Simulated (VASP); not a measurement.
# Cu in VASP: further runs

The runs below take Cu through single point, relaxation of cell and atoms, with PBE.

Everything below comes from runs of VASP 6.6.1. Logs are shortened: lines on timing, memory, paths and dates and some standing lists are left out, and cuts for length are marked.

### Step 1. The cell of the first run

The structure is tetragonal, space group P4/nmm (No. 129). Conventional cell: a = 2.899 Å, b = 2.899 Å, c = 2.919 Å, α = 90.00°, β = 90.00°, γ = 90.00°. Within 3.3 Å of Cu (site symmetry 4mm) lie 14 Cu at 2.51 to 2.92 Å.

The cell was generated, and may not be a known phase.

### Step 2. Single point, PBE

INCAR

```
SYSTEM = Cu
PREC = Accurate
ENCUT = 520
EDIFF = 1E-6
ISMEAR = 0
SIGMA = 0.1
LREAL = .FALSE.
LASPH = .TRUE.
NELM = 100
ALGO = Fast
ISIF = 2
LWAVE = .FALSE.
LCHARG = .TRUE.
GGA = PE
LELF = .TRUE.
LVHAR = .TRUE.
NBANDS = 18
```

KPOINTS

```
regular mesh
0
G
  6 6 6
  0 0 0
```

POSCAR

```
Cu
1.0
    2.8992253600      0.0000000000      0.0000000000
    0.0000000000      2.8992253600      0.0000000000
    0.0000000000      0.0000000000      2.9190080300
Cu
2
Direct
    0.0000000000      0.5000000000      0.7479204000
    0.5000000000      0.0000000000      0.2520796000
```

Potentials or basis: VASP PAW PBE potentials, release 64 (Cu).

Run with:

```console
cat potpaw_PBE.64/Cu/POTCAR > POTCAR
mpirun -np 1 vasp_std > vasp.out
```

OUTCAR:

```text
SYSTEM = Cu
   PREC = Accurate
   ENCUT = 520
   EDIFF = 1E-6
   ISMEAR = 0
   LREAL = .FALSE.
   LASPH = .TRUE.
   NELM = 100
   ISIF = 2
   GGA = PE

 ion  position               nearest neighbor table
   1  0.000  0.500  0.748-   2 2.51   2 2.51   2 2.51   2 2.51   2 2.52   2 2.52   2 2.52   2 2.52

   2  0.500  0.000  0.252-   1 2.51   1 2.51   1 2.51   1 2.51   1 2.52   1 2.52   1 2.52   1 2.52

  LATTYP: Found a simple tetragonal cell.
 ALAT       =     2.8992253600
 C/A-ratio  =     1.0068234330

  Lattice vectors:

 A1 = (   2.8992253600,   0.0000000000,   0.0000000000)
 A2 = (   0.0000000000,   2.8992253600,   0.0000000000)
 A3 = (   0.0000000000,   0.0000000000,   2.9190080300)

Analysis of symmetry for initial positions (statically):
=====================================================================
 Subroutine PRICEL returns:
 Original cell was already a primitive cell.

 Routine SETGRP: Setting up the symmetry group for a
 simple tetragonal supercell.

 Subroutine GETGRP returns: Found 16 space group operations
 (whereof  8 operations were pure point group operations)
 out of a pool of 16 trial point group operations.

The static configuration has the point symmetry D_2d.
 The point group associated with its full space group is D_4h.

Analysis of symmetry for dynamics (positions and initial velocities):
=====================================================================
 Subroutine PRICEL returns:
 Original cell was already a primitive cell.

 Routine SETGRP: Setting up the symmetry group for a
 simple tetragonal supercell.

 Subroutine GETGRP returns: Found 16 space group operations
 (whereof  8 operations were pure point group operations)
 out of a pool of 16 trial point group operations.

The dynamic configuration has the point symmetry D_2d.
 The point group associated with its full space group is D_4h.

 Subroutine INISYM returns: Found 16 space group operations
 (whereof  8 operations are pure point group operations),
 and found     1 'primitive' translations

----------------------------------------------------------------------------------------

                                     Primitive cell

  volume of cell :      24.5357

  direct lattice vectors                    reciprocal lattice vectors
     2.899225360  0.000000000  0.000000000     0.344919720  0.000000000  0.000000000
     0.000000000  2.899225360  0.000000000     0.000000000  0.344919720  0.000000000
     0.000000000  0.000000000  2.919008030     0.000000000  0.000000000  0.342582134

  length of vectors
     2.899225360  2.899225360  2.919008030     0.344919720  0.344919720  0.342582134

  position of ions in fractional coordinates (direct lattice)
     0.000000000  0.500000000  0.747920400
     0.500000000  0.000000000  0.252079600

  ion indices of the primitive-cell ions
   primitive index   ion index
                 1           1
                 2           2

----------------------------------------------------------------------------------------

 KPOINTS: regular mesh

Automatic generation of k-mesh.
 Grid dimensions read from file:
 generate k-points for:    6    6    6

 Generating k-lattice:

  Cartesian coordinates                     Fractional coordinates (reciprocal lattice)
     0.057486620  0.000000000  0.000000000     0.166666667  0.000000000  0.000000000
     0.000000000  0.057486620  0.000000000     0.000000000  0.166666667  0.000000000
     0.000000000  0.000000000  0.057097022     0.000000000  0.000000000  0.166666667

  Length of vectors
     0.057486620  0.057486620  0.057097022

  Shift w.r.t. Gamma in fractional coordinates (k-lattice)
     0.000000000  0.000000000  0.000000000

 Subroutine IBZKPT returns following result:
 ===========================================

 Found     40 irreducible k-points:

 Following reciprocal coordinates:
            Coordinates               Weight
  0.000000  0.000000  0.000000      1.000000
  0.166667  0.000000  0.000000      4.000000
  0.333333  0.000000  0.000000      4.000000
  0.500000  0.000000  0.000000      2.000000
  0.166667  0.166667  0.000000      4.000000
  0.333333  0.166667  0.000000      8.000000
[... 16 lines left out ...]
  0.333333  0.000000  0.333333      8.000000
  0.500000  0.000000  0.333333      4.000000
 [... further k-points ...]
   k-points           NKPTS =     40   k-points in BZ     NKDIM =     40   number of bands    NBANDS=     18
   number of dos      NEDOS =    301   number of ions     NIONS =      2
   total plane-waves  NPLWV =  13824
   dimension x,y,z NGX =    24 NGY =   24 NGZ =   24
   dimension x,y,z NGXF=    48 NGYF=   48 NGZF=   48
   ions per type =               2
   NGX,Y,Z   is equivalent  to a cutoff of  13.76, 13.76, 13.67 a.u.
   NGXF,Y,Z  is equivalent  to a cutoff of  27.52, 27.52, 27.34 a.u.
 SYSTEM =  Cu
   PREC   = accura    normal or accurate (medium, high low for compatibility)
   ISTART =      0    job   : 0-new  1-cont  2-samecut
   ICHARG =      2    charge: 1-file 2-atom 10-const
   ISPIN  =      1    spin polarized calculation?
   LNONCOLLINEAR =      F non collinear calculations
   LSORBIT =      F    spin-orbit coupling
   LASPH  =      T    aspherical Exc in radial PAW
   ENCUT  =  520.0 eV  38.22 Ry    6.18 a.u.   5.39  5.39  5.43*2*pi/ulx,y,z
   NELM   =    100;   NELMIN=  2; NELMDL= -5     # of ELM steps
   EDIFF  = 0.1E-05   stopping-criterion for ELM
   LREAL  =      F    real-space projection
[... 7 lines left out ...]
   TEBEG  =    0.0;   TEEND  =   0.0 temperature during run
   PSTRESS=    0.0 pullay stress
   NELECT =      22.0000    total number of electrons
   NUPDOWN=      -1.0000    fix difference up-down
   EMIN   =  10.00;   EMAX   =-10.00  energy-range for DOS
   EFERMI =   0.00;   METHOD = LEGACY
   ISMEAR =     0;   SIGMA  =   0.10  broadening in eV -4-tet -1-fermi 0-gaus
   EFERMI_NEDOS =   21; number of points for ismear=-14 and -15
   IALGO  =     68    algorithm
   IMIX   =      4    mixing-type and parameters
     AMIX     =   0.40;   BMIX     =  1.00
     AMIX_MAG =   1.60;   BMIX_MAG =  1.00
  volume/ion in A,a.u.               =      12.27        82.79
  Fermi-wavevector in a.u.,A,eV,Ry     =   1.578638  2.983194 33.907065  2.492099
  Thomas-Fermi vector in A             =   2.679139
   LORBIT       =      0    0 simple, 1 ext, 2 COOP (PROOUT), +10 PAW based schemes
   GGA     = PE    functional components
   LHFCALC =     F    Hartree Fock is set to
   AEXX    =    0.0000 exact exchange contribution
   IVDW    =     0    specifies the selected vdW correction
   LEPSILON=     F    determine dielectric tensor
   LRPA    =     F    only Hartree local field effects (RPA)
 non-spin polarized calculation
 RMM-DIIS sequential band-by-band and
 Gauss-broadening in eV      SIGMA  =   0.10
  energy-cutoff  :      520.00
  volume of cell :       24.54
 maximum number of plane-waves:       691
 NGX is ok and might be reduce to    24

 number of electron      21.9999987 magnetization

 Free energy of the ion-electron system (eV)
  ---------------------------------------------------
  ext. energy  EPLUGINS =         0.00000000
  ---------------------------------------------------
  free energy    TOTEN  =        -7.40142569 eV

  energy without entropy =       -7.39400487  energy(sigma->0) =       -7.39771528

 E-fermi :   7.2343     XC(G=0): -12.5094

 val. band max:        7.0882633091   @ k =   0.3333   0.3333   0.3333
 cond. band min:       7.2848222855   @ k =   0.3333   0.1667   0.5000
 fundamental gap:      0.1965589765
 Fermi energy:         7.2342803719

 k-point     1 :       0.0000    0.0000    0.0000
  band No.  band energies     occupation
      1      -1.9366      2.00000
      2       2.6966      2.00000
      3       2.7038      2.00000
      4       4.1188      2.00000
      5       4.1188      2.00000
      6       4.1430      2.00000
[... 10 lines left out ...]
     17      22.3464      0.00000
     18      31.8336      0.00000

 k-point     2 :       0.1667    0.0000    0.0000
  band No.  band energies     occupation
      1      -1.4172      2.00000
      2       2.8249      2.00000
      3       2.8671      2.00000
      4       4.1211      2.00000
      5       4.1450      2.00000
      6       4.2184      2.00000
[... 10 lines left out ...]
     17      25.4997      0.00000
     18      28.7306      0.00000

 k-point     3 :       0.3333    0.0000    0.0000
  band No.  band energies     occupation
      1       0.0544      2.00000
      2       2.9181      2.00000
      3       3.3243      2.00000
      4       4.1801      2.00000
      5       4.2025      2.00000
      6       4.4905      2.00000
[... 10 lines left out ...]
     17      25.0520      0.00000
     18      25.2848      0.00000

 k-point     4 :       0.5000    0.0000    0.0000
  band No.  band energies     occupation
      1       1.9886      2.00000
      2       1.9886      2.00000
      3       3.9363      2.00000
      4       3.9363      2.00000
      5       4.4010      2.00000
      6       4.4010      2.00000
[... 10 lines left out ...]
     17      22.9713      0.00000
     18      22.9717      0.00000

 k-point     5 :       0.1667    0.1667    0.0000
  band No.  band energies     occupation
      1      -0.9135      2.00000
      2       2.9557      2.00000
      3       3.0082      2.00000
      4       3.9439      2.00000
      5       4.1110      2.00000
      6       4.4875      2.00000
[... 10 lines left out ...]
     17      24.7713      0.00000
     18      26.5333      0.00000

 k-point     6 :       0.3333    0.1667    0.0000
  band No.  band energies     occupation
      1       0.4860      2.00000
      2       3.0012      2.00000
      3       3.4174      2.00000
      4       3.8684      2.00000
      5       4.0783      2.00000
      6       4.3913      2.00000
[... 307 lines left out ...]
 k-point    21 :       0.0000    0.0000    0.3333
  band No.  band energies     occupation
      1       0.0290      2.00000
      2       2.8942      2.00000
      3       3.3203      2.00000
      4       4.1950      2.00000
      5       4.1950      2.00000
      6       4.5071      2.00000
[... 10 lines left out ...]
     17      25.1666      0.00000
     18      25.2064      0.00000

 k-point    22 :       0.1667    0.0000    0.3333
  band No.  band energies     occupation
      1       0.4619      2.00000
      2       2.9848      2.00000
      3       3.4109      2.00000
      4       3.8896      2.00000
      5       4.0696      2.00000
      6       4.4124      2.00000
[... 10 lines left out ...]
     17      25.5647      0.00000
     18      26.1240      0.00000

 k-point    23 :       0.3333    0.0000    0.3333
  band No.  band energies     occupation
      1       1.4972      2.00000
      2       2.7780      2.00000
      3       3.6304      2.00000
      4       3.9042      2.00000
      5       3.9577      2.00000
      6       4.3415      2.00000
[... 10 lines left out ...]
     17      25.5735      0.00000
     18      25.8129      0.00000

 k-point    24 :       0.5000    0.0000    0.3333
  band No.  band energies     occupation
      1       2.3278      2.00000
      2       2.3278      2.00000
      3       3.6220      2.00000
      4       3.6220      2.00000
      5       4.5091      2.00000
      6       4.5091      2.00000
[... 10 lines left out ...]
     17      24.1139      0.00000
     18      24.1139      0.00000

 [... further k-points ...]
[... 5 lines left out ...]
  --------------------------------------------------------------------------------------
  -------------------------------------------------------------------------------------
  Total       -0.3053363     -0.3053363     -0.3169610      0.0000000      0.0000000      0.0000000
  in kB      -19.9383776    -19.9383776    -20.6974663      0.0000000      0.0000000      0.0000000
  external PRESSURE =     -20.1914072 kB  Pullay stress =       0.0000000 kB

 VOLUME and BASIS-vectors are now :
 -----------------------------------------------------------------------------
  energy-cutoff  :      520.00
  volume of cell :       24.54
      direct lattice vectors                 reciprocal lattice vectors
     2.899225360  0.000000000  0.000000000     0.344919720  0.000000000  0.000000000
     0.000000000  2.899225360  0.000000000     0.000000000  0.344919720  0.000000000
     0.000000000  0.000000000  2.919008030     0.000000000  0.000000000  0.342582134

 POSITION                                       TOTAL-FORCE (eV/Angst)
 -----------------------------------------------------------------------------------
      0.00000      1.44961      2.18319        -0.000000     -0.000000      0.066070
      1.44961      0.00000      0.73582         0.000000      0.000000     -0.066070
 -----------------------------------------------------------------------------------
    total drift:                                0.000000      0.000000     -0.000000

  FREE ENERGIE OF THE ION-ELECTRON SYSTEM (eV)
  ---------------------------------------------------
  free  energy   TOTEN  =        -7.4014256948 eV

  energy  without entropy=       -7.3940048737  energy(sigma->0) =       -7.39771528
```

It took 8 s on 1 thread of Intel Xeon 6975P-C (Granite Rapids), shared host; peak memory 0.14 GiB.

What came out:

```
Free energy            : -7.4014 eV
Pressure               : -2.0 GPa
Largest force          : 0.066 eV/Å
Band gap on the k mesh : zero (bands 11 and 12 overlap by 7.59 eV)
```

Forces on the atoms (eV/Å):
```
Cu   0.000  0.000  0.066
Cu   0.000  0.000 -0.066
```

Caveat: the k points lie up to 0.36 Å⁻¹ apart, too coarse for converged energies and pressures of a metal.

### Step 3. Single point, PBE

This run uses another cell than the first one, of 11.97 Å³/atom.

INCAR

```
SYSTEM = Cu
PREC = Accurate ; ENCUT = 520
EDIFF = 1E-6 ; ISMEAR = 0
SIGMA = 0.1 ; LREAL = .False.
LASPH = .True. ; NELM = 60
ALGO = Fast ; ISIF = 2
LWAVE = .False. ; LCHARG = .False.
GGA = PE ; NBANDS = 18
```

KPOINTS

```
Automatic mesh
0
Gamma
  6 6 6
  0 0 0
```

POSCAR

```
Cu
1.0
    2.8771553272      0.0000000000      0.0000000000
    0.0000000000      2.8771553272      0.0000000000
    0.0000000000      0.0000000000      2.8928963092
Cu
2
Direct
    0.0000000000      0.5000000000      0.7497574418
    0.5000000000      0.0000000000      0.2502425582
```

Potentials or basis: VASP PAW PBE potentials, release 64 (Cu).

Run with:

```console
cat potpaw_PBE.64/Cu/POTCAR > POTCAR
mpirun -np 1 vasp_std > vasp.out
```

Run time: 7.2 s. Hardware: 1 thread of Intel Xeon 6975P-C (Granite Rapids), shared host; peak memory 0.14 GiB.

It converged, with:

* Free energy: -7.4051 eV
* Pressure: 1.4 GPa
* Largest force: 0.009 eV/Å
* Band gap on the k mesh: zero (bands 11 and 12 overlap by 7.75 eV)

Forces in eV/Å, atoms in the order of the input:
```
Cu   0.000  0.000  0.009
Cu   0.000  0.000 -0.009
```

Levels at points of the mesh, in eV from the Fermi level:
```
           k point  band 8  band 9  band 10  band 11  band 12  band 13  band 14  band 15
(0.00, 0.00, 0.00)   -2.19   -1.65    -1.65    -1.65     7.88     8.09     8.09    13.31
(0.50, 0.00, 0.00)   -2.89   -2.42    -2.42    -1.41    -1.41    14.21    14.21    14.40
(0.50, 0.50, 0.00)   -2.09   -1.48    -1.48    -0.64    -0.64     4.19     4.19    17.16
(0.00, 0.00, 0.50)   -2.89   -2.42    -2.41    -1.45    -1.45    14.34    14.34    14.35
(0.50, 0.00, 0.50)   -2.10   -1.49    -1.49    -0.68    -0.68     4.13     4.13    17.31
(0.50, 0.50, 0.50)   -2.08   -2.07    -2.07     6.30     6.30     6.31     6.31     6.34
```

Caveat: the k points lie up to 0.36 Å⁻¹ apart, too coarse for converged energies and pressures of a metal.

### Step 4. Relaxation of cell and atoms, PBE

INCAR

```
  ALGO = Fast
  EDIFF = 1E-7
  EDIFFG = -0.04
  ENCUT = 600
  GGA = PE
  IBRION = 2
  ISIF = 3
  ISMEAR = 0
  LASPH = T
  LCHARG = F
  LREAL = F
  LWAVE = F
  NELM = 60
  NSW = 90
  PREC = Accurate
  SIGMA = 0.1
```

KPOINTS

```
k-points
0
Gamma
  6 6 6
```

POSCAR

```
Cu
1.0
    2.8992253600      0.0000000000      0.0000000000
    0.0000000000      2.8992253600      0.0000000000
    0.0000000000      0.0000000000      2.9190080300
Cu
2
Direct
    0.0000000000      0.5000000000      0.7479204000
    0.5000000000      0.0000000000      0.2520796000
```

Run with:

```console
cat potpaw_PBE.64/Cu/POTCAR > POTCAR
mpirun -np 1 vasp_std > vasp.out
```

Wall time 26 s (1 thread of Intel Xeon 6975P-C (Granite Rapids), shared host); peak memory 0.14 GiB.

It converged, with:

| Item | Value |
| --- | --- |
| Free energy | -7.4057 eV |
| Relaxed volume | 12.03 Å³/atom |
| Relaxed cell | a = 2.881 Å, b = 2.881 Å, c = 2.899 Å, α = 90.00°, β = 90.00°, γ = 90.00° |
| Space group after relaxing (to 0.1 Å) | Im-3m (No. 229) |
| Energy gained by relaxing | 2.1 meV/atom |
| Ionic steps | 5 |
| Pressure after relaxing | 0.0 GPa |
| Largest force after relaxing | 0.018 eV/Å |
| Band gap on the k mesh | zero (bands 11 and 12 overlap by 7.72 eV) |

Forces on the atoms (eV/Å):
```
Cu   0.000  0.000  0.018
Cu   0.000  0.000 -0.018
```

Stress tensor (GPa, compression positive):
```
0.07 0.00 0.00
0.00 0.07 0.00
0.00 0.00 0.00
```

Step by step:
| step | energy change (eV) | largest force (eV/Å) | pressure (GPa) | volume (Å³) |
| --- | --- | --- | --- | --- |
| 1 | 0.0000 | 0.0659 | -2.51 | 24.54 |
| 2 | -0.0033 | 0.0348 | 1.10 | 23.86 |
| 3 | -0.0040 | 0.0454 | 0.11 | 24.05 |
| 4 | -0.0040 | 0.0463 | 0.06 | 24.06 |
| 5 | -0.0041 | 0.0181 | 0.05 | 24.07 |

Final structure:
```
CELL_PARAMETERS angstrom
2.88113 0.00000 0.00000
0.00000 2.88113 0.00000
0.00000 0.00000 2.89945
ATOMIC_POSITIONS crystal
Cu 0.00000 0.50000 0.74941
Cu 0.50000 0.00000 0.25059
```

Levels at points of the mesh, in eV from the Fermi level:
| k point | band 8 | band 9 | band 10 | band 11 | band 12 | band 13 | band 14 | band 15 |
| --- | --- | --- | --- | --- | --- | --- | --- | --- |
| (0.00, 0.00, 0.00) | -2.18 | -1.65 | -1.64 | -1.64 | 7.84 | 8.08 | 8.08 | 13.27 |
| (0.50, 0.00, 0.00) | -2.87 | -2.41 | -2.41 | -1.40 | -1.40 | 14.15 | 14.15 | 14.36 |
| (0.50, 0.50, 0.00) | -2.08 | -1.48 | -1.48 | -0.63 | -0.63 | 4.17 | 4.17 | 17.08 |
| (0.00, 0.00, 0.50) | -2.87 | -2.41 | -2.40 | -1.46 | -1.45 | 14.29 | 14.29 | 14.31 |
| (0.50, 0.00, 0.50) | -2.09 | -1.48 | -1.48 | -0.67 | -0.67 | 4.10 | 4.10 | 17.28 |
| (0.50, 0.50, 0.50) | -2.07 | -2.06 | -2.06 | 6.27 | 6.27 | 6.30 | 6.30 | 6.33 |

Caveat: the k points lie up to 0.36 Å⁻¹ apart in the final cell, too coarse for converged energies and pressures of a metal.

### Step 5. Single point, PBE

INCAR

```
ALGO = Normal
EDIFF = 1E-6
ENCUT = 520
GGA = PE
ISIF = 2
ISMEAR = 0
LASPH = True
LCHARG = False
LREAL = False
LWAVE = False
NBANDS = 12
NELM = 60
PREC = Accurate
SIGMA = 0.1
```

KPOINTS

```
k-points
0
Gamma
  26 26 26
```

POSCAR

```
Cu
1.0
   -1.4422942376      1.4422942376      1.4422942376
    1.4422942376     -1.4422942376      1.4422942376
    1.4422942376      1.4422942376     -1.4422942376
Cu
1
Direct
    0.0000000000      0.0000000000      0.0000000000
```

Run with:

```console
cat potpaw_PBE.64/Cu/POTCAR > POTCAR
mpirun -np 1 vasp_std > vasp.out
```

Run time: 33 s. Hardware: 1 thread of Intel Xeon 6975P-C (Granite Rapids), shared host; peak memory 0.18 GiB.

Results (log left out):

- Free energy: -3.6921 eV
- Pressure: 0.6 GPa
- Band gap on the k mesh: zero (an odd number of electrons rules out a gap without spin polarisation)

Levels at points of the mesh, in eV from the Fermi level:
| k point | band 3 | band 4 | band 5 | band 6 | band 7 | band 8 |
| --- | --- | --- | --- | --- | --- | --- |
| (0.00, 0.00, 0.00) | -3.06 | -3.06 | -2.07 | -2.07 | 24.90 | 24.90 |
| (0.50, 0.00, 0.00) | -2.11 | -1.97 | -1.36 | -0.55 | 4.26 | 17.35 |
| (0.50, 0.50, 0.50) | -1.52 | -1.52 | -1.52 | 8.13 | 8.13 | 8.13 |

### Step 6. Summary

```tsv
task	cell	k mesh	cutoff (eV)	gap on the mesh (eV)	pressure (GPa)	largest force (eV/Å)
single point	a = 2.899, b = 2.899, c = 2.919 Å, 2 atoms, atomic positions A	6 × 6 × 6	520	none	-2.0	0.07
single point	a = 2.877, b = 2.877, c = 2.893 Å, 2 atoms, atomic positions B	6 × 6 × 6	520	none	1.4	0.01
relaxation of cell and atoms	relaxed from a = 2.899, b = 2.899, c = 2.919 Å, 2 atoms, atomic positions A	6 × 6 × 6	600	none	0.0	0.02
single point	a = 2.498 Å, angles 109.5°, 1 atom, atomic positions C	26 × 26 × 26	520	none	0.6	-
```

Alike in all rows: level PBE; potentials or basis VASP PAW PBE potentials, release 64 (Cu); no spin polarisation; smearing gaussian 0.1 eV.

Caveats: some runs use coarse meshes.

Absolute energies hang on the potentials; compare differences alone.

The gap in the log of VASP goes by the Fermi energy; the results here count the filled bands.